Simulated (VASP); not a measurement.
# Ta (Im-3m) in VASP: relaxation of volume and atoms at fixed shape with LDA

Aim: the relaxation of volume and atoms at fixed shape of Ta with LDA.

Program: VASP 6.6.1. These are calculated values, not measurements. Logs are shortened: lines on timing, memory, paths and dates and some standing lists are left out, and cuts for length are marked.

## (1) The cell of the first run

The structure is cubic, space group Im-3m (No. 229). Conventional cell: a = 3.303 Å, b = 3.303 Å, c = 3.303 Å, α = 90.00°, β = 90.00°, γ = 90.00°. Ta (site symmetry m-3m) has 14 Ta at 2.86 to 3.30 Å within 3.8 Å.

## (2) Relaxation of volume and atoms at fixed shape, LDA

INCAR reads:

```
PREC = Accurate ; ENCUT = 500
EDIFF = 1E-7 ; ISMEAR = 0
SIGMA = 0.02 ; LREAL = F
LASPH = T ; NELM = 120
ALGO = Normal ; ISIF = 8
LWAVE = F ; LCHARG = F
IBRION = 2 ; NSW = 50
EDIFFG = -0.03 ; GGA_COMPAT = F
NELMIN = 4
```

KPOINTS reads:

```
regular mesh
0
Gamma
  17 17 17
```

POSCAR reads:

```
Ta
1.0
    2.8601010000      0.0000000000      0.0000000000
   -0.9533669701      2.6965290932      0.0000000000
   -0.9533669701     -1.3482644833      2.3352627333
Ta
1
Direct
    0.0000000000      0.0000000000      0.0000000000
```

Potentials or basis: VASP PAW LDA potentials, release 64 (Ta_pv).

Run with:

```
cat potpaw_LDA.64/Ta_pv/POTCAR > POTCAR
mpirun -np 1 vasp_std > vasp.out
```

OUTCAR:

```text
PREC = Accurate
   ENCUT = 500
   EDIFF = 1E-7
   ISMEAR = 0
   LREAL = F
   LASPH = T
   NELM = 120
   ISIF = 8
   IBRION = 2
   NSW = 50
   EDIFFG = -0.03
   NELMIN = 4

 ion  position               nearest neighbor table
   1  0.000  0.000  0.000-

  LATTYP: Found a body centered cubic cell.
 ALAT       =     3.3025601645

  Lattice vectors:

 A1 = (   2.8601010000,   0.0000000000,   0.0000000000)
 A2 = (  -0.9533669701,   2.6965290932,   0.0000000000)
 A3 = (  -0.9533669701,  -1.3482644833,   2.3352627333)

Analysis of symmetry for initial positions (statically):
=====================================================================
 Subroutine PRICEL returns:
 Original cell was already a primitive cell.

 Routine SETGRP: Setting up the symmetry group for a
 body centered cubic supercell.

 Subroutine GETGRP returns: Found 48 space group operations
 (whereof 48 operations were pure point group operations)
 out of a pool of 48 trial point group operations.

The static configuration has the point symmetry O_h .

Analysis of symmetry for dynamics (positions and initial velocities):
=====================================================================
 Subroutine PRICEL returns:
 Original cell was already a primitive cell.

 Routine SETGRP: Setting up the symmetry group for a
 body centered cubic supercell.

 Subroutine GETGRP returns: Found 48 space group operations
 (whereof 48 operations were pure point group operations)
 out of a pool of 48 trial point group operations.

The dynamic configuration has the point symmetry O_h .

 Subroutine INISYM returns: Found 48 space group operations
 (whereof 48 operations are pure point group operations),
 and found     1 'primitive' translations

----------------------------------------------------------------------------------------

                                     Primitive cell

  volume of cell :      18.0104

  direct lattice vectors                    reciprocal lattice vectors
     2.860101000  0.000000000  0.000000000     0.349638002  0.123615697  0.214108661
    -0.953366970  2.696529093  0.000000000     0.000000000  0.370847102  0.214108661
    -0.953366970 -1.348264483  2.335262733     0.000000000  0.000000000  0.428217342

  length of vectors
     2.860101000  2.860101000  2.860101000     0.428217342  0.428217342  0.428217342

  position of ions in fractional coordinates (direct lattice)
     0.000000000  0.000000000  0.000000000

  ion indices of the primitive-cell ions
   primitive index   ion index
                 1           1

----------------------------------------------------------------------------------------

 KPOINTS: regular mesh

Automatic generation of k-mesh.
 Grid dimensions read from file:
 generate k-points for:   17   17   17

 Generating k-lattice:

  Cartesian coordinates                     Fractional coordinates (reciprocal lattice)
     0.020566941  0.007271512  0.012594627     0.058823529  0.000000000  0.000000000
     0.000000000  0.021814535  0.012594627     0.000000000  0.058823529 -0.000000000
     0.000000000  0.000000000  0.025189255     0.000000000  0.000000000  0.058823529

  Length of vectors
     0.025189255  0.025189255  0.025189255

  Shift w.r.t. Gamma in fractional coordinates (k-lattice)
     0.000000000  0.000000000  0.000000000

 Subroutine IBZKPT returns following result:
 ===========================================

 Found    165 irreducible k-points:

 Following reciprocal coordinates:
            Coordinates               Weight
  0.000000  0.000000  0.000000      1.000000
  0.058824  0.000000  0.000000     12.000000
  0.117647  0.000000  0.000000     12.000000
  0.176471 -0.000000 -0.000000     12.000000
  0.235294  0.000000  0.000000     12.000000
  0.294118 -0.000000  0.000000     12.000000
[... 16 lines left out ...]
  0.411765  0.117647 -0.000000     48.000000
  0.176471  0.176471 -0.000000     24.000000
 [... further k-points ...]
   k-points           NKPTS =    165   k-points in BZ     NKDIM =    165   number of bands    NBANDS=      9
   number of dos      NEDOS =    301   number of ions     NIONS =      1
   total plane-waves  NPLWV =  13824
   dimension x,y,z NGX =    24 NGY =   24 NGZ =   24
   dimension x,y,z NGXF=    48 NGYF=   48 NGZF=   48
   ions per type =               1
   NGX,Y,Z   is equivalent  to a cutoff of  13.95, 13.95, 13.95 a.u.
   NGXF,Y,Z  is equivalent  to a cutoff of  27.90, 27.90, 27.90 a.u.
 SYSTEM =  unknown system
   PREC   = accura    normal or accurate (medium, high low for compatibility)
   ISTART =      0    job   : 0-new  1-cont  2-samecut
   ICHARG =      2    charge: 1-file 2-atom 10-const
   ISPIN  =      1    spin polarized calculation?
   LNONCOLLINEAR =      F non collinear calculations
   LSORBIT =      F    spin-orbit coupling
   LASPH  =      T    aspherical Exc in radial PAW
   ENCUT  =  500.0 eV  36.75 Ry    6.06 a.u.   5.21  5.21  5.21*2*pi/ulx,y,z
   NELM   =    120;   NELMIN=  4; NELMDL= -5     # of ELM steps
   EDIFF  = 0.1E-06   stopping-criterion for ELM
   LREAL  =      F    real-space projection
   EDIFFG = -.3E-01   stopping-criterion for IOM
   NSW    =     50    number of steps for IOM
   IBRION =      2    ionic relax: 0-MD 1-quasi-New 2-CG
   NFREE  =      1    steps in history (QN), initial steepest desc. (CG)
   ISIF   =      8    stress and relaxation
   ISYM   =      2    0-nonsym 1-usesym 2-fastsym
   POTIM  = 0.5000    time-step for ionic-motion
   TEBEG  =    0.0;   TEEND  =   0.0 temperature during run
   PSTRESS=    0.0 pullay stress
   NELECT =      11.0000    total number of electrons
   NUPDOWN=      -1.0000    fix difference up-down
   EMIN   =  10.00;   EMAX   =-10.00  energy-range for DOS
   EFERMI =   0.00;   METHOD = LEGACY
   ISMEAR =     0;   SIGMA  =   0.02  broadening in eV -4-tet -1-fermi 0-gaus
   EFERMI_NEDOS =   21; number of points for ismear=-14 and -15
   IALGO  =     38    algorithm
   IMIX   =      4    mixing-type and parameters
     AMIX     =   0.40;   BMIX     =  1.00
     AMIX_MAG =   1.60;   BMIX_MAG =  1.00
  volume/ion in A,a.u.               =      18.01       121.54
  Fermi-wavevector in a.u.,A,eV,Ry     =   1.388987  2.624806 26.249531  1.929286
  Thomas-Fermi vector in A             =   2.513061
   LORBIT       =      0    0 simple, 1 ext, 2 COOP (PROOUT), +10 PAW based schemes
   GGA     = CA    functional components
   LHFCALC =     F    Hartree Fock is set to
   AEXX    =    0.0000 exact exchange contribution
   IVDW    =     0    specifies the selected vdW correction
   LEPSILON=     F    determine dielectric tensor
   LRPA    =     F    only Hartree local field effects (RPA)
 conjugate gradient relaxation of ions
 non-spin polarized calculation
 Gauss-broadening in eV      SIGMA  =   0.02
  energy-cutoff  :      500.00
  volume of cell :       18.01
 maximum number of plane-waves:       472
 NGX is ok and might be reduce to    24

--------------------------------------- Ionic step        1  -------------------------------------------

 number of electron      11.0000002 magnetization

 Free energy of the ion-electron system (eV)
  ---------------------------------------------------
  ext. energy  EPLUGINS =         0.00000000
  ---------------------------------------------------
  free energy    TOTEN  =       -12.80953355 eV

  energy without entropy =      -12.80921608  energy(sigma->0) =      -12.80937481

------------------------ aborting loop because EDIFF is reached ----------------------------------------

  FORCE on cell =-STRESS in cart. coord.  units (eV):
  Direction    XX          YY          ZZ          XY          YZ          ZX
  --------------------------------------------------------------------------------------
  -------------------------------------------------------------------------------------
  Total       -0.9373866     -0.9373866     -0.9373866     -0.0000000     -0.0000000     -0.0000000
  in kB      -83.3886759    -83.3886766    -83.3886792     -0.0000009     -0.0000023     -0.0000016
  external PRESSURE =     -83.3886772 kB  Pullay stress =       0.0000000 kB
[... 90 lines left out ...]
  energy  without entropy=      -12.8285653405  energy(sigma->0) =      -12.82866036

--------------------------------------- Ionic step        4  -------------------------------------------

 number of electron      11.0000000 magnetization

 Free energy of the ion-electron system (eV)
  ---------------------------------------------------
  ext. energy  EPLUGINS =         0.00000000
  ---------------------------------------------------
  free energy    TOTEN  =       -12.82881641 eV

  energy without entropy =      -12.82862792  energy(sigma->0) =      -12.82872216

 E-fermi :   5.7212     XC(G=0): -13.0019

 val. band max:        5.6940699122   @ k =   0.1765   0.0588   0.0000
 cond. band min:       5.7294652117   @ k =  -0.2353   0.2353   0.1176
 fundamental gap:      0.0353952995
 Fermi energy:         5.7211710353

 k-point     1 :       0.0000    0.0000    0.0000
  band No.  band energies     occupation
      1     -27.0109      2.00000
      2     -27.0109      2.00000
      3     -27.0109      2.00000
      4      -2.2544      2.00000
      5       6.4010      0.00000
      6       6.4010      0.00000
      7       6.4010      0.00000
      8       9.8058      0.00000
      9       9.8058      0.00000
[... 265 lines left out ...]
 k-point    24 :       0.1765    0.1765   -0.0000
  band No.  band energies     occupation
      1     -27.8941      2.00000
      2     -27.3036      2.00000
      3     -27.1027      2.00000
      4       1.1111      2.00000
      5       4.7763      2.00000
      6       5.0645      2.00000
      7       8.8033      0.00000
      8      10.5552      0.00000
      9      10.7558      0.00000

 [... further k-points ...]

------------------------ aborting loop because EDIFF is reached ----------------------------------------

  FORCE on cell =-STRESS in cart. coord.  units (eV):
  Direction    XX          YY          ZZ          XY          YZ          ZX
  --------------------------------------------------------------------------------------
  -------------------------------------------------------------------------------------
  Total       -0.0015258     -0.0015258     -0.0015258     -0.0000000     -0.0000000     -0.0000000
  in kB       -0.1412778     -0.1412778     -0.1412778     -0.0000000     -0.0000000     -0.0000000
  external PRESSURE =      -0.1412778 kB  Pullay stress =       0.0000000 kB
[... 16 lines left out ...]
  FREE ENERGIE OF THE ION-ELECTRON SYSTEM (eV)
  ---------------------------------------------------
  free  energy   TOTEN  =       -12.8288164111 eV

  energy  without entropy=      -12.8286279178  energy(sigma->0) =      -12.82872216

 reached required accuracy - stopping structural energy minimisation
```

It took 40 s on 1 thread of Intel Xeon (Emerald Rapids), shared host; peak memory 0.17 GiB.

What came out:

| Property | Result |
| --- | --- |
| Free energy | -12.8288 eV |
| Relaxed volume | 17.30 Å³/atom |
| Relaxed cell | a = 2.822 Å, b = 2.822 Å, c = 2.822 Å, α = 109.47°, β = 109.47°, γ = 109.47° |
| Space group after relaxing (to 0.1 Å) | Im-3m (No. 229) |
| Energy gained by relaxing | 19.3 meV/atom |
| Ionic steps | 4 |
| Pressure after relaxing | 0.0 GPa |
| Band gap on the k mesh | zero (an odd number of electrons rules out a gap without spin polarisation) |

The path:
| step | energy change (eV) | largest force (eV/Å) | pressure (GPa) | volume (Å³) |
| --- | --- | --- | --- | --- |
| 1 | 0.0000 | 0.0000 | -8.34 | 18.01 |
| 2 | 0.1046 | 0.0000 | 25.71 | 15.68 |
| 3 | -0.0192 | 0.0000 | -0.51 | 17.34 |
| 4 | -0.0193 | 0.0000 | -0.01 | 17.30 |

Final structure:
```xyz
1
Lattice="2.8222 0.0000 0.0000 -0.9407 2.6608 0.0000 -0.9407 -1.3304 2.3043" Properties=species:S:1:pos:R:3 pbc="T T T"
Ta    2.8222    0.0000    0.0000
```

Caveat: spin-orbit coupling is left out, which moves the levels of the heavy elements.

The gap in the log of VASP goes by the Fermi energy; the results here count the filled bands.